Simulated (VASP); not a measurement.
# Ti5Al15H (a cell with a defect) in VASP: notebook

The runs below take Ti5Al15H (a cell with a defect) through single point, with PBE.

Everything below comes from runs of VASP 6.6.1. Logs are shortened: lines on timing, memory, paths and dates and some standing lists are left out, and cuts for length are marked.

### 1 The cell of the first run

The cell holds a defect, 21 atoms: a = 7.454 Å, b = 7.454 Å, c = 7.454 Å, α = 109.32°, β = 109.55°, γ = 109.55°.

### 2 Single point, PBE

The input, INCAR:

```
PREC = Accurate
ENCUT = 520
EDIFF = 1E-6
ISMEAR = 0
SIGMA = 0.1
LREAL = Auto
LASPH = True
NELM = 80
ALGO = Normal
ISIF = 2
LWAVE = False
LCHARG = False
GGA = PE
NBANDS = 69
```

The input, KPOINTS:

```
Automatic mesh
0
Gamma
  4 4 4
  0.5 0.5 0.5
```

The input, POSCAR:

```
Ti5Al15H
1.0
   -5.7680202880     -1.9226734293      4.3114047964
   -1.9226734293      5.7680202880     -4.3114047964
    1.9226734293     -5.7680202880     -4.3114047964
Ti Al H
5 15 1
Direct
    0.8006038241      0.2005457644      0.6003802284
    0.4046179596      0.6027695219      0.8017100150
    0.5992667722      0.3997274060      0.2003799275
    0.2005046172      0.8004656525      0.4005910362
    0.9957476765      0.9965332677      0.9989022608
    0.3976394474      0.1005454438      0.3013436626
    0.0026898484      0.5036792847      0.5032013564
    0.1998968177      0.2995830915      0.8999684104
    0.8042924900      0.6901671397      0.1036496465
    0.5970089265      0.8994551338      0.6895061150
    0.6998571778      0.0633111591      0.1631801213
    0.3006543343      0.4504706172      0.3503534070
    0.5000843541      0.2504275742      0.7503297860
    0.0995628259      0.6492252679      0.9501148476
    0.9003944578      0.8502502558      0.5510769843
    0.4999441847      0.7499429114      0.2488022677
    0.0991012811      0.1500988491      0.4508094072
    0.3013366135      0.9513668994      0.8513924071
    0.9003941978      0.3476544618      0.0501692045
    0.6999899616      0.5438796250      0.6437771412
    0.7044759028      0.8295022661      0.9429990756
```

Potentials or basis: VASP PAW PBE potentials, release 64 (Ti_sv, Al, H).

The run is started by

```
> cat potpaw_PBE.64/Ti_sv/POTCAR potpaw_PBE.64/Al/POTCAR potpaw_PBE.64/H/POTCAR > POTCAR
> mpirun -np 1 vasp_std > vasp.out
```

OUTCAR:

```text
PREC = Accurate
   ENCUT = 520
   EDIFF = 1E-6
   ISMEAR = 0
   LREAL = Auto
   LASPH = True
   NELM = 80
   ISIF = 2
   GGA = PE

 ion  position               nearest neighbor table
   1  0.801  0.201  0.600-  10 2.68   8 2.72   7 2.73   6 2.73  11 2.81  20 2.85  17 2.88  14 2.88
                            19 2.89  15 2.89  13 2.89  16 2.89
   2  0.405  0.603  0.802-   7 2.73   8 2.74  10 2.75   9 2.76  16 2.88  13 2.88  12 2.89  18 2.89
                            17 2.91  20 2.91  14 2.91  11 2.96
   3  0.599  0.400  0.200-   9 2.66   8 2.72   6 2.72   7 2.73  11 2.80  20 2.84  18 2.88  12 2.88
                            16 2.89  13 2.89  15 2.89  19 2.90
   4  0.201  0.800  0.401-   9 2.66  10 2.67   6 2.71   7 2.71  13 2.89  12 2.89  14 2.89  15 2.89
                            18 2.89  17 2.89  16 2.89  19 2.90
   5  0.996  0.997  0.999-   6 2.73   8 2.74  10 2.75   9 2.76  19 2.87  15 2.88  14 2.89  17 2.89
                            18 2.91  20 2.91  12 2.91  11 2.96
   6  0.398  0.101  0.301-   4 2.71   3 2.72   5 2.73   1 2.73  11 2.83  20 2.85  17 2.87  12 2.88
                            13 2.88  14 2.90  18 2.90  16 2.90
   7  0.003  0.504  0.503-   4 2.71   1 2.73   2 2.73   3 2.73  11 2.83  20 2.85  18 2.87  14 2.88
                            15 2.88  12 2.89  17 2.90  19 2.90
   8  0.200  0.300  0.900-   3 2.72   1 2.72   2 2.74   5 2.74  17 2.88  19 2.88  15 2.88  18 2.88
                            13 2.89  14 2.89  16 2.89  12 2.89
   9  0.804  0.690  0.104-  21 1.95   4 2.66   3 2.66   5 2.76   2 2.76  19 2.82  13 2.85  14 2.85
[... 8 lines left out ...]
                             8 2.89   4 2.89   3 2.89   1 2.89
  14  0.100  0.649  0.950-  16 2.72  20 2.72  19 2.73  18 2.73   9 2.85   7 2.88   1 2.88   8 2.89
                             5 2.89   4 2.89   6 2.90   2 2.91
  15  0.900  0.850  0.551-  20 2.72  17 2.72  18 2.72  16 2.73  10 2.86   9 2.87   7 2.88   8 2.88
                             5 2.88   1 2.89   4 2.89   3 2.89
  16  0.500  0.750  0.249-  14 2.72  11 2.72  12 2.72  15 2.73  10 2.83   2 2.88   8 2.89   3 2.89
                             4 2.89   1 2.89   6 2.90   9 2.92
  17  0.099  0.150  0.451-  15 2.72  11 2.72  13 2.72  12 2.73   6 2.87   1 2.88   8 2.88   4 2.89
                             5 2.89   7 2.90   2 2.91   9 2.93
  18  0.301  0.951  0.851-  11 2.71  13 2.72  15 2.72  14 2.73   7 2.87   3 2.88   8 2.88   4 2.89
                             2 2.89   6 2.90   5 2.91  10 2.92
  19  0.900  0.348  0.050-  11 2.71  12 2.71  14 2.73  13 2.73   9 2.82   5 2.87   8 2.88   1 2.89
                             3 2.90   7 2.90   4 2.90  10 2.90
  20  0.700  0.544  0.644-  15 2.72  12 2.72  13 2.72  14 2.72   3 2.84   6 2.85   7 2.85   1 2.85
                             5 2.91   2 2.91  10 2.94   9 2.95
  21  0.704  0.830  0.943-   9 1.95  11 1.98  10 2.10

  LATTYP: Found a body centered tetragonal cell.
 ALAT       =     8.5984569730
 C/A-ratio  =     1.0028322081

  Lattice vectors:

 A1 = (   1.9226734293,  -5.7680202880,   4.3114047964)
 A2 = (  -1.9226734293,   5.7680202880,   4.3114047964)
 A3 = (  -5.7680202880,  -1.9226734293,  -4.3114047964)

Analysis of symmetry for initial positions (statically):
=====================================================================
[... 181 lines left out ...]
     AMIX     =   0.40;   BMIX     =  1.00
     AMIX_MAG =   1.60;   BMIX_MAG =  1.00
  volume/ion in A,a.u.               =      15.18       102.43
  Fermi-wavevector in a.u.,A,eV,Ry     =   1.134201  2.143330 17.502708  1.286413
  Thomas-Fermi vector in A             =   2.270905
   LORBIT       =      0    0 simple, 1 ext, 2 COOP (PROOUT), +10 PAW based schemes
   GGA     = PE    functional components
   LHFCALC =     F    Hartree Fock is set to
   AEXX    =    0.0000 exact exchange contribution
   IVDW    =     0    specifies the selected vdW correction
   LEPSILON=     F    determine dielectric tensor
   LRPA    =     F    only Hartree local field effects (RPA)
 non-spin polarized calculation
 Gauss-broadening in eV      SIGMA  =   0.10
  energy-cutoff  :      520.00
  volume of cell :      318.76
 maximum number of plane-waves:      8619
   NGX = 27   NGY = 27   NGZ = 27

 number of electron     105.9999994 magnetization

 Free energy of the ion-electron system (eV)
  ---------------------------------------------------
  ext. energy  EPLUGINS =         0.00000000
  ---------------------------------------------------
  free energy    TOTEN  =      -106.33702547 eV

  energy without entropy =     -106.29664082  energy(sigma->0) =     -106.31683314

 E-fermi :   8.3485     XC(G=0): -10.7520

 val. band max:        8.3425035948   @ k =  -0.3750  -0.1250   0.1250
 cond. band min:       8.3518924787   @ k =   0.3750   0.3750   0.3750
 fundamental gap:      0.0093888839
 Fermi energy:         8.3485456882

 k-point     1 :       0.1250    0.1250    0.1250
  band No.  band energies     occupation
      1     -48.2766      2.00000
      2     -48.2745      2.00000
      3     -48.1882      2.00000
      4     -48.1834      2.00000
      5     -48.1793      2.00000
      6     -24.6831      2.00000
[... 1621 lines left out ...]
     64      10.1712      0.00000
     65      10.2028      0.00000

 [... further k-points ...]

 [bands above 65 left out]

------------------------ aborting loop because EDIFF is reached ----------------------------------------

  FORCE on cell =-STRESS in cart. coord.  units (eV):
  Direction    XX          YY          ZZ          XY          YZ          ZX
  --------------------------------------------------------------------------------------
  -------------------------------------------------------------------------------------
  Total        0.1398346      1.3395551      1.9406316     -0.0056856     -0.0659188     -0.0018509
  in kB        0.7028542      6.7330419      9.7542488     -0.0285775     -0.3313296     -0.0093032
  external PRESSURE =       5.7300483 kB  Pullay stress =       0.0000000 kB

 VOLUME and BASIS-vectors are now :
 -----------------------------------------------------------------------------
  energy-cutoff  :      520.00
  volume of cell :      318.76
      direct lattice vectors                 reciprocal lattice vectors
    -5.768020288 -1.922673429  4.311404796    -0.156032738 -0.052010913  0.000000000
    -1.922673429  5.768020288 -4.311404796    -0.104021826  0.052010913 -0.115971481
     1.922673429 -5.768020288 -4.311404796    -0.052010913 -0.104021826 -0.115971481

 POSITION                                       TOTAL-FORCE (eV/Angst)
 -----------------------------------------------------------------------------------
     -3.84915     -3.84555     -0.00139        -0.007845     -0.002996      0.005019
     -1.95135     -1.92544     -4.31081        -0.030026     -0.002066     -0.008079
     -3.83986     -0.00235     -0.00362         0.018574      0.005045      0.010146
     -1.92534      1.92098     -4.31379        -0.000825     -0.003338      0.020181
     -5.73894     -1.92816     -4.31006         0.024352      0.002423     -0.003939
     -1.90752     -1.92274     -0.01832         0.004791      0.000939     -0.003532
[... 13 lines left out ...]
     -3.84549     -1.92206     -2.10253         0.001487     -0.002085      0.014665
     -3.84521     -2.00913     -4.60469        -0.000997      0.014251     -0.129105
 -----------------------------------------------------------------------------------
    total drift:                                0.006474      0.013146      0.001404

  FREE ENERGIE OF THE ION-ELECTRON SYSTEM (eV)
  ---------------------------------------------------
  free  energy   TOTEN  =      -106.3370254657 eV

  energy  without entropy=     -106.2966408213  energy(sigma->0) =     -106.31683314
```

stdout:

```text
POSCAR found type information on POSCAR TiAlH
 POSCAR found :  3 types and      21 ions
 scaLAPACK will be used
 LDA part: xc-table for (Slater+PW92), standard interpolation
 POSCAR, INCAR and KPOINTS ok, starting setup
 FFT: planning ... GRIDC
 FFT: planning ... GRID_SOFT
 FFT: planning ... GRID
 WAVECAR not read
 entering main loop
```

Wall time 24 min (1 thread of Intel Xeon Platinum 8488C (Sapphire Rapids), shared host); peak memory 0.69 GiB.

Results:

```yaml
Free_energy: -106.3370 eV
Pressure: 0.6 GPa
Largest_force: 0.130 eV/Å
Band_gap_on_the_k_mesh: zero (bands 53 and 54 overlap by 0.30 eV)
```

Forces on the atoms (eV/Å):
```
Ti  -0.008 -0.003  0.005
Ti  -0.030 -0.002 -0.008
Ti   0.019  0.005  0.010
Ti  -0.001 -0.003  0.020
Ti   0.024  0.002 -0.004
Al   0.005  0.001 -0.004
Al  -0.005 -0.002 -0.001
Al  -0.001  0.003  0.002
Al   0.000 -0.003  0.017
Al  -0.001  0.002  0.018
Al   0.001 -0.003 -0.016
Al   0.002 -0.002  0.014
Al   0.004 -0.002  0.020
Al  -0.003 -0.003  0.017
Al  -0.006  0.004  0.017
Al   0.004 -0.001  0.004
Al  -0.006 -0.003 -0.003
Al   0.005 -0.003  0.001
Al  -0.005  0.001  0.006
Al   0.001 -0.002  0.015
H   -0.001  0.014 -0.129
```

Levels at points of the mesh, in eV from the Fermi level:
| k point | band 50 | band 51 | band 52 | band 53 | band 54 | band 55 | band 56 | band 57 |
| --- | --- | --- | --- | --- | --- | --- | --- | --- |
| (0.12, 0.12, 0.12) | -0.63 | -0.55 | -0.45 | -0.04 | 0.11 | 0.45 | 0.87 | 1.08 |

### 3 Single point, PBE

The input, INCAR:

```
ALGO = Normal
EDIFF = 1E-6
ENCUT = 520
GGA = PE
ISIF = 2
ISMEAR = 0
LASPH = T
LCHARG = T
LELF = T
LREAL = Auto
LVHAR = T
LWAVE = F
NBANDS = 69
NELM = 80
PREC = Accurate
SIGMA = 0.1
```

KPOINTS is that of step 2.

The input, POSCAR:

```
Ti5Al15H
1.0
   -5.7680202880     -1.9226734293      4.3114047964
   -1.9226734293      5.7680202880     -4.3114047964
    1.9226734293     -5.7680202880     -4.3114047964
Ti Al H
5 15 1
Direct
    0.8007682306      0.2008243390      0.6007921070
    0.4064281994      0.6043072689      0.8030696245
    0.5991712802      0.4000867827      0.2005334451
    0.2003497287      0.8003147794      0.4004529577
    0.9940439551      0.9960272722      0.9987285630
    0.3965513271      0.1011821005      0.3019749622
    0.0037876427      0.5053373005      0.5049410813
    0.1999674485      0.2992117737      0.8996196654
    0.8041890403      0.6872973604      0.1002068630
    0.5968992875      0.8968506035      0.6870849752
    0.6997965330      0.0676308044      0.1674410983
    0.2998573711      0.4498923366      0.3498334305
    0.4997229302      0.2492887330      0.7498178324
    0.1004249068      0.6494312707      0.9502638984
    0.9006504035      0.8500872617      0.5500736498
    0.4997867996      0.7498825114      0.2487372908
    0.0993967551      0.1507779769      0.4514205568
    0.3010761428      0.9516406372      0.8516992238
    0.9004881295      0.3474633698      0.0501028346
    0.7000324545      0.5449429861      0.6448187097
    0.7046749486      0.8456678602      0.9595683264
```

Potentials or basis: VASP PAW PBE potentials, release 64 (Ti_sv, Al, H).

The run is started by

```
> cat potpaw_PBE.64/Ti_sv/POTCAR potpaw_PBE.64/Al/POTCAR potpaw_PBE.64/H/POTCAR > POTCAR
> mpirun -np 1 vasp_std > vasp.out
```

OUTCAR:

```text
EDIFF = 1E-6
   ENCUT = 520
   GGA = PE
   ISIF = 2
   ISMEAR = 0
   LASPH = T
   LREAL = Auto
   NELM = 80
   PREC = Accurate

 ion  position               nearest neighbor table
   1  0.801  0.201  0.601-  10 2.68   8 2.72   7 2.73   6 2.74  11 2.78  20 2.85  17 2.88  14 2.88
                            19 2.89  13 2.89  15 2.89  16 2.90
   2  0.406  0.604  0.803-   7 2.73  10 2.74   8 2.75   9 2.75  16 2.87  13 2.89  18 2.89  12 2.90
                            20 2.90  14 2.91  17 2.91  11 2.97
   3  0.599  0.400  0.201-   9 2.67   8 2.71   6 2.73   7 2.74  11 2.78  20 2.85  18 2.88  12 2.88
                            16 2.89  15 2.89  13 2.89  19 2.90
   4  0.200  0.800  0.400-   9 2.67  10 2.67   6 2.71   7 2.71  13 2.88  15 2.88  12 2.89  14 2.89
                            16 2.89  18 2.90  17 2.90  19 2.90
   5  0.994  0.996  0.999-   6 2.73  10 2.74   8 2.75   9 2.75  19 2.87  17 2.89  14 2.89  15 2.89
                            20 2.90  12 2.91  18 2.91  11 2.98
   6  0.397  0.101  0.302-   4 2.71   5 2.73   3 2.73   1 2.74  11 2.81  20 2.85  17 2.87  12 2.87
                            13 2.87  14 2.90  18 2.90  16 2.91
   7  0.004  0.505  0.505-   4 2.71   1 2.73   2 2.73   3 2.74  11 2.81  20 2.85  18 2.86  14 2.87
                            15 2.87  12 2.89  17 2.90  19 2.91
[... 263 lines left out ...]
      5     -48.1825      2.00000
      6     -24.6828      2.00000
[... 1621 lines left out ...]
     64      10.1633      0.00000
     65      10.2082      0.00000

 [... further k-points ...]

 [bands above 65 left out]

------------------------ aborting loop because EDIFF is reached ----------------------------------------

  FORCE on cell =-STRESS in cart. coord.  units (eV):
  Direction    XX          YY          ZZ          XY          YZ          ZX
  --------------------------------------------------------------------------------------
  -------------------------------------------------------------------------------------
  Total        0.1487341      1.3314281      2.2348791     -0.0122940     -0.0950945     -0.0001471
  in kB        0.7475864      6.6921932     11.2332330     -0.0617939     -0.4779758     -0.0007394
  external PRESSURE =       6.2243376 kB  Pullay stress =       0.0000000 kB

 VOLUME and BASIS-vectors are now :
 -----------------------------------------------------------------------------
  energy-cutoff  :      520.00
  volume of cell :      318.76
      direct lattice vectors                 reciprocal lattice vectors
    -5.768020288 -1.922673429  4.311404796    -0.156032738 -0.052010913  0.000000000
    -1.922673429  5.768020288 -4.311404796    -0.104021826  0.052010913 -0.115971481
     1.922673429 -5.768020288 -4.311404796    -0.052010913 -0.104021826 -0.115971481

 POSITION                                       TOTAL-FORCE (eV/Angst)
 -----------------------------------------------------------------------------------
     -3.84984     -3.84664     -0.00366         0.000614     -0.002123      0.004850
     -1.96213     -1.92789     -4.31550         0.012735      0.002052     -0.003566
     -3.83971     -0.00098     -0.00625         0.006595      0.000964      0.000852
     -1.92442      1.92120     -4.31321        -0.003839      0.000730      0.002992
     -5.72847     -1.92680     -4.31447        -0.014721      0.002376      0.001961
     -1.90126     -1.92062     -0.02848         0.001606      0.000050     -0.001625
[... 13 lines left out ...]
     -3.84577     -1.92202     -2.11142        -0.000062     -0.001017     -0.000451
     -3.84559     -2.01184     -4.74497        -0.000317     -0.001662     -0.002018
 -----------------------------------------------------------------------------------
    total drift:                                0.008621      0.002805      0.004793

  FREE ENERGIE OF THE ION-ELECTRON SYSTEM (eV)
  ---------------------------------------------------
  free  energy   TOTEN  =      -106.3492097395 eV

  energy  without entropy=     -106.3088760835  energy(sigma->0) =     -106.32904291
```

stdout:

```text
POSCAR found type information on POSCAR TiAlH
 POSCAR found :  3 types and      21 ions
 scaLAPACK will be used
 LDA part: xc-table for (Slater+PW92), standard interpolation
 POSCAR, INCAR and KPOINTS ok, starting setup
 FFT: planning ... GRIDC
 FFT: planning ... GRID_SOFT
 FFT: planning ... GRID
 WAVECAR not read
 entering main loop
```

Wall time 23 min (1 thread of Intel Xeon Platinum 8488C (Sapphire Rapids), shared host); peak memory 0.68 GiB.

What came out:

```yaml
Free_energy: -106.3492 eV
Pressure: 0.6 GPa
Largest_force: 0.015 eV/Å
Band_gap_on_the_k_mesh: zero (bands 53 and 54 overlap by 0.30 eV)
```

Forces in eV/Å, atoms in the order of the input:
```
Ti   0.001 -0.002  0.005
Ti   0.013  0.002 -0.004
Ti   0.007  0.001  0.001
Ti  -0.004  0.001  0.003
Ti  -0.015  0.002  0.002
Al   0.002  0.000 -0.002
Al   0.001 -0.001  0.002
Al   0.001  0.002  0.001
Al   0.000 -0.003 -0.002
Al   0.000  0.002 -0.001
Al   0.001  0.001 -0.003
Al  -0.002 -0.002  0.000
Al  -0.003  0.000 -0.001
Al   0.002 -0.001  0.001
Al  -0.002  0.004  0.001
Al   0.001 -0.002  0.002
Al   0.000 -0.003 -0.002
Al  -0.001 -0.002 -0.003
Al  -0.002  0.003  0.001
Al   0.000 -0.001  0.000
H    0.000 -0.002 -0.002
```

Stress tensor (GPa, compression positive):
```
 0.07 -0.01  0.00
-0.01  0.67 -0.05
 0.00 -0.05  1.12
```
